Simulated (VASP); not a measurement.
# I in VASP: notebook

The runs below take I through single point, with revPBE, BLYP.

All numbers are computed with VASP 6.6.1; they aren't measurements. Logs are shortened: lines on timing, memory, paths and dates and some standing lists are left out, and cuts for length are marked.

## Step 1: The cell of the first run

It takes space group Fmmm (No. 69, orthorhombic). The conventional cell has a = 4.606 Å, b = 4.643 Å, c = 12.014 Å, α = 90.00°, β = 90.00°, γ = 90.00°. Within 4.3 Å of I (site symmetry mmm) lie 4 I at 3.27 Å.

## Step 2: Single point, revPBE

Input file INCAR:

```
SYSTEM = I
PREC     = Accurate       ! precision mode
ENCUT    = 520            ! plane-wave cutoff, eV
EDIFF    = 1E-6           ! SCF threshold, eV
ISMEAR   = -1             ! smearing method
SIGMA    = 0.05           ! smearing width, eV
LREAL    = .FALSE.        ! projectors in reciprocal space
LASPH    = .TRUE.         ! aspherical terms in the spheres
NELM     = 100            ! most SCF steps
ALGO     = Normal         ! electronic algorithm
ISIF     = 2              ! what is computed and relaxed
LWAVE    = .FALSE.        ! write WAVECAR
LCHARG   = .FALSE.        ! write CHGCAR
GGA      = RE             ! functional
NBANDS   = 10             ! bands
```

Input file KPOINTS:

```
Automatic mesh
0
G
  9 9 9
  0 0 0
```

Input file POSCAR:

```
I
1.0
    0.0000000000      2.3212695202      6.0069094850
    2.3029393735      0.0000000000      6.0069094850
    2.3029393735      2.3212695202      0.0000000000
I
1
Direct
    0.0000000000      0.0000000000      0.0000000000
```

Potentials or basis: VASP PAW PBE potentials, release 64 (I).

Launch:

```
$ cat potpaw_PBE.64/I/POTCAR > POTCAR
$ mpirun -np 1 vasp_std > vasp.out
```

OUTCAR:

```text
SYSTEM = I
   PREC = Accurate
   ENCUT = 520
   EDIFF = 1E-6
   ISMEAR = -1
   LREAL = .FALSE.
   LASPH = .TRUE.
   NELM = 100
   ISIF = 2
   GGA = RE

 ion  position               nearest neighbor table
   1  0.000  0.000  0.000-

  LATTYP: Found a face centered orthorhombic cell.
 ALAT       =     4.6058787470
 B/A-ratio  =     1.0079594569
 C/A-ratio  =     2.6083663140

  Lattice vectors:

 A1 = (   0.0000000000,   2.3212695202,   6.0069094850)
 A2 = (   2.3029393735,   0.0000000000,   6.0069094850)
 A3 = (   2.3029393735,   2.3212695202,   0.0000000000)

Analysis of symmetry for initial positions (statically):
=====================================================================
 Subroutine PRICEL returns:
 Original cell was already a primitive cell.

 Routine SETGRP: Setting up the symmetry group for a
 face centered orthorhombic supercell.

 Subroutine GETGRP returns: Found  8 space group operations
 (whereof  8 operations were pure point group operations)
 out of a pool of  8 trial point group operations.

The static configuration has the point symmetry D_2h.

Analysis of symmetry for dynamics (positions and initial velocities):
=====================================================================
 Subroutine PRICEL returns:
 Original cell was already a primitive cell.

 Routine SETGRP: Setting up the symmetry group for a
 face centered orthorhombic supercell.

 Subroutine GETGRP returns: Found  8 space group operations
 (whereof  8 operations were pure point group operations)
 out of a pool of  8 trial point group operations.

The dynamic configuration has the point symmetry D_2h.

 Subroutine INISYM returns: Found  8 space group operations
 (whereof  8 operations are pure point group operations),
 and found     1 'primitive' translations

----------------------------------------------------------------------------------------

                                     Primitive cell

  volume of cell :      64.2228

  direct lattice vectors                    reciprocal lattice vectors
     0.000000000  2.321269520  6.006909485    -0.217113835  0.215399373  0.083237479
     2.302939374  0.000000000  6.006909485     0.217113835 -0.215399373  0.083237479
     2.302939374  2.321269520  0.000000000     0.217113835  0.215399373 -0.083237479

  length of vectors
     6.439817835  6.433233349  3.269835155     0.316960227  0.316960227  0.316960227

  position of ions in fractional coordinates (direct lattice)
     0.000000000  0.000000000  0.000000000

  ion indices of the primitive-cell ions
   primitive index   ion index
                 1           1

----------------------------------------------------------------------------------------

 KPOINTS: Automatic mesh

Automatic generation of k-mesh.
 Grid dimensions read from file:
 generate k-points for:    9    9    9

 Generating k-lattice:

  Cartesian coordinates                     Fractional coordinates (reciprocal lattice)
    -0.024123759  0.023933264  0.009248609     0.111111111  0.000000000 -0.000000000
     0.024123759 -0.023933264  0.009248609     0.000000000  0.111111111  0.000000000
     0.024123759  0.023933264 -0.009248609    -0.000000000  0.000000000  0.111111111

  Length of vectors
     0.035217803  0.035217803  0.035217803

  Shift w.r.t. Gamma in fractional coordinates (k-lattice)
     0.000000000  0.000000000  0.000000000

 Subroutine IBZKPT returns following result:
 ===========================================

 Found    125 irreducible k-points:

 Following reciprocal coordinates:
            Coordinates               Weight
  0.000000  0.000000  0.000000      1.000000
  0.111111 -0.000000 -0.000000      8.000000
  0.222222 -0.000000 -0.000000      8.000000
  0.333333 -0.000000  0.000000      8.000000
  0.444444 -0.000000 -0.000000      8.000000
  0.111111  0.111111  0.000000      2.000000
[... 16 lines left out ...]
 -0.333333  0.333333  0.000000      4.000000
  0.444444  0.444444  0.000000      2.000000
 [... further k-points ...]
   k-points           NKPTS =    125   k-points in BZ     NKDIM =    125   number of bands    NBANDS=     10
   number of dos      NEDOS =    301   number of ions     NIONS =      1
   total plane-waves  NPLWV =  55296
   dimension x,y,z NGX =    48 NGY =   48 NGZ =   24
   dimension x,y,z NGXF=    96 NGYF=   96 NGZF=   48
   ions per type =               1
   NGX,Y,Z   is equivalent  to a cutoff of  12.39, 12.40, 12.20 a.u.
   NGXF,Y,Z  is equivalent  to a cutoff of  24.78, 24.81, 24.40 a.u.
 SYSTEM =  I
   PREC   = accura    normal or accurate (medium, high low for compatibility)
   ISTART =      0    job   : 0-new  1-cont  2-samecut
   ICHARG =      2    charge: 1-file 2-atom 10-const
   ISPIN  =      1    spin polarized calculation?
   LNONCOLLINEAR =      F non collinear calculations
   LSORBIT =      F    spin-orbit coupling
   LASPH  =      T    aspherical Exc in radial PAW
   ENCUT  =  520.0 eV  38.22 Ry    6.18 a.u.  11.97 11.96  6.08*2*pi/ulx,y,z
   NELM   =    100;   NELMIN=  2; NELMDL= -5     # of ELM steps
   EDIFF  = 0.1E-05   stopping-criterion for ELM
   LREAL  =      F    real-space projection
   EDIFFG = 0.1E-04   stopping-criterion for IOM
   NSW    =      0    number of steps for IOM
   IBRION =     -1    ionic relax: 0-MD 1-quasi-New 2-CG
   NFREE  =      0    steps in history (QN), initial steepest desc. (CG)
   ISIF   =      2    stress and relaxation
   ISYM   =      2    0-nonsym 1-usesym 2-fastsym
   POTIM  = 0.5000    time-step for ionic-motion
   TEBEG  =    0.0;   TEEND  =   0.0 temperature during run
   PSTRESS=    0.0 pullay stress
   NELECT =       7.0000    total number of electrons
   NUPDOWN=      -1.0000    fix difference up-down
   EMIN   =  10.00;   EMAX   =-10.00  energy-range for DOS
   EFERMI =   0.00;   METHOD = LEGACY
   ISMEAR =    -1;   SIGMA  =   0.05  broadening in eV -4-tet -1-fermi 0-gaus
   EFERMI_NEDOS =   21; number of points for ismear=-14 and -15
   IALGO  =     38    algorithm
   IMIX   =      4    mixing-type and parameters
     AMIX     =   0.40;   BMIX     =  1.00
     AMIX_MAG =   1.60;   BMIX_MAG =  1.00
  volume/ion in A,a.u.               =      64.22       433.40
  Fermi-wavevector in a.u.,A,eV,Ry     =   0.782008  1.477781  8.320457  0.611536
  Thomas-Fermi vector in A             =   1.885643
   LORBIT       =      0    0 simple, 1 ext, 2 COOP (PROOUT), +10 PAW based schemes
   GGA     = RE    functional components
   LHFCALC =     F    Hartree Fock is set to
   AEXX    =    0.0000 exact exchange contribution
   IVDW    =     0    specifies the selected vdW correction
   LEPSILON=     F    determine dielectric tensor
   LRPA    =     F    only Hartree local field effects (RPA)
 non-spin polarized calculation
  energy-cutoff  :      520.00
  volume of cell :       64.22
 maximum number of plane-waves:      1749
   NGX = 23   NGY = 23   NGZ = 13

 number of electron       7.0000000 magnetization

 Free energy of the ion-electron system (eV)
  ---------------------------------------------------
  ext. energy  EPLUGINS =         0.00000000
  ---------------------------------------------------
  free energy    TOTEN  =        -1.17669067 eV

  energy without entropy =       -1.17067233  energy(sigma->0) =       -1.17368150

 E-fermi :   0.1777     XC(G=0):  -5.8785

 val. band max:        0.0074629498   @ k =  -0.4444   0.4444   0.1111
 cond. band min:       0.2307365042   @ k =   0.4444  -0.3333   0.1111
 fundamental gap:      0.2232735544
 Fermi energy:         0.1776857653

 k-point     1 :       0.0000    0.0000    0.0000
  band No.  band energies     occupation
      1     -13.3214      2.00000
      2      -2.6399      2.00000
      3       0.8790      0.00000
      4       0.9089      0.00000
      5       4.2242      0.00000
      6       7.4064      0.00000
      7       7.8969      0.00000
      8      11.1446      0.00000
      9      13.3162      0.00000
     10      13.3453      0.00000

 k-point     2 :       0.1111   -0.0000   -0.0000
  band No.  band energies     occupation
      1     -13.2093      2.00000
      2      -2.5317      2.00000
      3      -0.1204      1.99486
      4       0.9858      0.00000
      5       4.4412      0.00000
      6       7.7398      0.00000
      7       8.9975      0.00000
      8      10.2128      0.00000
      9      12.3746      0.00000
     10      13.4646      0.00000

 k-point     3 :       0.2222   -0.0000   -0.0000
  band No.  band energies     occupation
      1     -12.8988      2.00000
      2      -2.2332      2.00000
      3      -1.9612      2.00000
      4       1.2318      0.00000
      5       5.0423      0.00000
      6       8.1512      0.00000
      7       8.3882      0.00000
      8      11.5037      0.00000
      9      12.0195      0.00000
     10      13.8479      0.00000

 k-point     4 :       0.3333   -0.0000    0.0000
  band No.  band energies     occupation
      1     -12.4838      2.00000
      2      -3.5906      2.00000
      3      -1.8359      2.00000
      4       1.5402      0.00000
      5       5.8583      0.00000
      6       7.0017      0.00000
      7       8.7446      0.00000
      8      11.1527      0.00000
      9      12.5778      0.00000
     10      12.7404      0.00000
[... 222 lines left out ...]
 k-point    22 :      -0.4444    0.3333    0.0000
  band No.  band energies     occupation
      1     -12.8964      2.00000
      2      -2.3385      2.00000
      3      -1.9625      2.00000
      4       1.2298      0.00000
      5       6.4259      0.00000
      6       7.9165      0.00000
      7       8.2015      0.00000
      8       9.7108      0.00000
      9      11.3494      0.00000
     10      13.3343      0.00000

 k-point    23 :      -0.3333    0.3333    0.0000
  band No.  band energies     occupation
      1     -12.4823      2.00000
      2      -3.5915      2.00000
      3      -1.9043      2.00000
      4       1.5390      0.00000
      5       6.2185      0.00000
      6       8.5623      0.00000
      7       8.7232      0.00000
      8       9.1482      0.00000
      9      10.5358      0.00000
     10      12.7121      0.00000

 k-point    24 :       0.4444    0.4444    0.0000
  band No.  band energies     occupation
      1     -13.3182      2.00000
      2      -2.7798      2.00000
      3       0.8763      0.00000
      4       0.9062      0.00000
      5       6.0888      0.00000
      6       7.3905      0.00000
      7       7.4026      0.00000
      8       7.9527      0.00000
      9      13.6149      0.00000
     10      13.6452      0.00000

 [... further k-points ...]

------------------------ aborting loop because EDIFF is reached ----------------------------------------

  FORCE on cell =-STRESS in cart. coord.  units (eV):
  Direction    XX          YY          ZZ          XY          YZ          ZX
  --------------------------------------------------------------------------------------
  -------------------------------------------------------------------------------------
  Total       -0.0126285     -0.0213188      0.0058196     -0.0000000      0.0000000      0.0000000
  in kB       -0.3150445     -0.5318440      0.1451816     -0.0000000      0.0000000      0.0000000
  external PRESSURE =      -0.2339023 kB  Pullay stress =       0.0000000 kB

 VOLUME and BASIS-vectors are now :
 -----------------------------------------------------------------------------
  energy-cutoff  :      520.00
  volume of cell :       64.22
      direct lattice vectors                 reciprocal lattice vectors
     0.000000000  2.321269520  6.006909485    -0.217113835  0.215399373  0.083237479
     2.302939374  0.000000000  6.006909485     0.217113835 -0.215399373  0.083237479
     2.302939374  2.321269520  0.000000000     0.217113835  0.215399373 -0.083237479

 POSITION                                       TOTAL-FORCE (eV/Angst)
 -----------------------------------------------------------------------------------
      0.00000      0.00000      0.00000         0.000000      0.000000     -0.000000
 -----------------------------------------------------------------------------------
    total drift:                                0.000000      0.000000     -0.000000

  FREE ENERGIE OF THE ION-ELECTRON SYSTEM (eV)
  ---------------------------------------------------
  free  energy   TOTEN  =        -1.1766906716 eV

  energy  without entropy=       -1.1706723281  energy(sigma->0) =       -1.17368150
```

Wall time 70 s (1 thread of Oxide Virtual Turin-like, shared host); peak memory 0.22 GiB.

Results:

```
Free energy            : -1.1767 eV
Pressure               : 0.0 GPa
Band gap on the k mesh : zero (an odd number of electrons rules out a gap without spin polarisation)
```

Levels at points of the mesh, in eV from the Fermi level:
```
           k point  band 1  band 2  band 3  band 4  band 5  band 6  band 7  band 8  band 9
(0.00, 0.00, 0.00)  -13.50   -2.82    0.70    0.73    4.05    7.23    7.72   10.97   13.14
```

Caveat: the PAW data sets were made with another functional, which shifts forces and pressure a little; spin-orbit coupling is left out, which moves the levels of the heavy elements; an odd number of electrons without spin polarisation forces a metal; a magnetic or distorted state may lie lower.

## Step 3: Single point, BLYP

This run uses another cell than the first one, of 72.86 Å³/atom.

Input file INCAR:

```
AGGAC    = 1.0          
AGGAX    = 1.0          
ALDAC    = 0.0          
ALDAX    = 1.0          
ALGO     = Normal         # electronic algorithm
EDIFF    = 1E-7           # SCF threshold, eV
ENCUT    = 520            # plane-wave cutoff, eV
GGA      = B5             # functional
ISIF     = 2              # what is computed and relaxed
ISMEAR   = -1             # smearing method
LASPH    = True           # aspherical terms in the spheres
LCHARG   = True           # write CHGCAR
LELF     = True           # ELF
LREAL    = False          # projectors in reciprocal space
LVHAR    = True         
LWAVE    = False          # write WAVECAR
NBANDS   = 10             # bands
NELM     = 60             # most SCF steps
PREC     = Accurate       # precision mode
SIGMA    = 0.05           # smearing width, eV
```

Input file KPOINTS:

```
k-points
0
Gamma
  9 9 9
```

Input file POSCAR:

```
I
1.0
    0.0000000000      2.3584132048      6.5497594439
    2.3585048859      0.0000000000      6.5497594439
    2.3585048859      2.3584132048      0.0000000000
I
1
Direct
    0.0000000000      0.0000000000      0.0000000000
```

Potentials or basis: VASP PAW PBE potentials, release 64 (I).

Launch:

```
$ cat potpaw_PBE.64/I/POTCAR > POTCAR
$ mpirun -np 1 vasp_std > vasp.out
```

OUTCAR:

```text
EDIFF = 1E-7
   ENCUT = 520
   GGA = B5
   ISIF = 2
   ISMEAR = -1
   LASPH = True
   LREAL = False
   NELM = 60
   PREC = Accurate

 ion  position               nearest neighbor table
   1  0.000  0.000  0.000-

  LATTYP: Found a face centered orthorhombic cell.
 ALAT       =     4.7168264096
 B/A-ratio  =     1.0000388741
 C/A-ratio  =     2.7771890993

  Lattice vectors:

 A1 = (   2.3585048859,   0.0000000000,  -6.5497594439)
 A2 = (   0.0000000000,   2.3584132048,  -6.5497594439)
[... 491 lines left out ...]
     10      12.7790      0.00000

 [... further k-points ...]

------------------------ aborting loop because EDIFF is reached ----------------------------------------

  FORCE on cell =-STRESS in cart. coord.  units (eV):
  Direction    XX          YY          ZZ          XY          YZ          ZX
  --------------------------------------------------------------------------------------
  -------------------------------------------------------------------------------------
  Total        0.0152602      0.0153457      0.0214009     -0.0000000      0.0000000      0.0000000
  in kB        0.3355503      0.3374315      0.4705779     -0.0000000      0.0000000      0.0000000
  external PRESSURE =       0.3811866 kB  Pullay stress =       0.0000000 kB

 VOLUME and BASIS-vectors are now :
 -----------------------------------------------------------------------------
  energy-cutoff  :      520.00
  volume of cell :       72.86
      direct lattice vectors                 reciprocal lattice vectors
     0.000000000  2.358413205  6.549759444    -0.211998713  0.212006954  0.076338681
     2.358504886  0.000000000  6.549759444     0.211998713 -0.212006954  0.076338681
     2.358504886  2.358413205  0.000000000     0.211998713  0.212006954 -0.076338681

 POSITION                                       TOTAL-FORCE (eV/Angst)
 -----------------------------------------------------------------------------------
      0.00000      0.00000      0.00000         0.000000     -0.000000      0.000000
 -----------------------------------------------------------------------------------
    total drift:                                0.000000      0.000000     -0.000000

  FREE ENERGIE OF THE ION-ELECTRON SYSTEM (eV)
  ---------------------------------------------------
  free  energy   TOTEN  =        -1.0853155481 eV

  energy  without entropy=       -1.0785537352  energy(sigma->0) =       -1.08193464
```

OSZICAR:

```text
N       E                     dE             d eps       ncg     rms          rms(c)
DAV:   1     0.260331854078E+02    0.26033E+02   -0.20758E+03  2500   0.453E+02
DAV:   2     0.470575614016E+00   -0.25563E+02   -0.24759E+02  3382   0.785E+01
DAV:   3    -0.109925031041E+01   -0.15698E+01   -0.15437E+01  3030   0.208E+01
DAV:   4    -0.112331292435E+01   -0.24063E-01   -0.24057E-01  3138   0.322E+00
DAV:   5    -0.112379670920E+01   -0.48378E-03   -0.48378E-03  3232   0.454E-01    0.312E+00
DAV:   6    -0.109744789913E+01    0.26349E-01   -0.18535E-02  2820   0.632E-01    0.191E+00
DAV:   7    -0.108788083841E+01    0.95671E-02   -0.41335E-02  2614   0.967E-01    0.149E-01
DAV:   8    -0.108533244203E+01    0.25484E-02   -0.39045E-03  2624   0.362E-01    0.566E-02
DAV:   9    -0.108532872543E+01    0.37166E-05   -0.32847E-05  2864   0.425E-02    0.169E-02
DAV:  10    -0.108531826491E+01    0.10461E-04   -0.34939E-05  2750   0.330E-02    0.312E-02
DAV:  11    -0.108531723487E+01    0.10300E-05   -0.16162E-06  3218   0.724E-03    0.181E-02
DAV:  12    -0.108531584938E+01    0.13855E-05   -0.20130E-06  2628   0.644E-03    0.100E-02
DAV:  13    -0.108531560413E+01    0.24525E-06   -0.60844E-07  2712   0.372E-03    0.207E-03
DAV:  14    -0.108531549186E+01    0.11227E-06   -0.72029E-08  2598   0.195E-03    0.491E-03
DAV:  15    -0.108531554809E+01   -0.56224E-07   -0.37472E-08  2624   0.110E-03
   1 F= -.10853155E+01 E0= -.10819346E+01  d E =-.676181E-02
```

stdout:

```text
POSCAR found type information on POSCAR I
 POSCAR found :  1 types and       1 ions
 scaLAPACK will be used
 -----------------------------------------------------------------------------
|                                                                             |
|                                                                             |
|     You enforced a specific xc type in the INCAR file but a different       |
|     I HOPE YOU KNOW WHAT YOU ARE DOING!                                     |
|                                                                             |
 -----------------------------------------------------------------------------

 LDA part: xc-table for (Slater(with rela. corr.)+VWN5), standard interpolation
 POSCAR, INCAR and KPOINTS ok, starting setup
 FFT: planning ... GRIDC
 FFT: planning ... GRID_SOFT
 FFT: planning ... GRID
 WAVECAR not read
 entering main loop
```

It took 3.2 min on 1 thread of Oxide Virtual Turin-like, shared host; peak memory 0.27 GiB.

What came out:

| Item | Value |
| --- | --- |
| Free energy | -1.0853 eV |
| Pressure | 0.0 GPa |
| Band gap on the k mesh | zero (an odd number of electrons rules out a gap without spin polarisation) |

Levels at points of the mesh, in eV from the Fermi level:
```csv
k point,band 1,band 2,band 3,band 4,band 5,band 6,band 7,band 8,band 9
"(0.00, 0.00, 0.00)",-13.16,-2.55,0.64,0.64,4.14,7.48,7.73,9.65,12.41
```

Caveat: the PAW data sets were made with another functional, which shifts forces and pressure a little; spin-orbit coupling is left out, which moves the levels of the heavy elements; an odd number of electrons without spin polarisation forces a metal; a magnetic or distorted state may lie lower.

The gap in the log of VASP goes by the Fermi energy; the results here count the filled bands.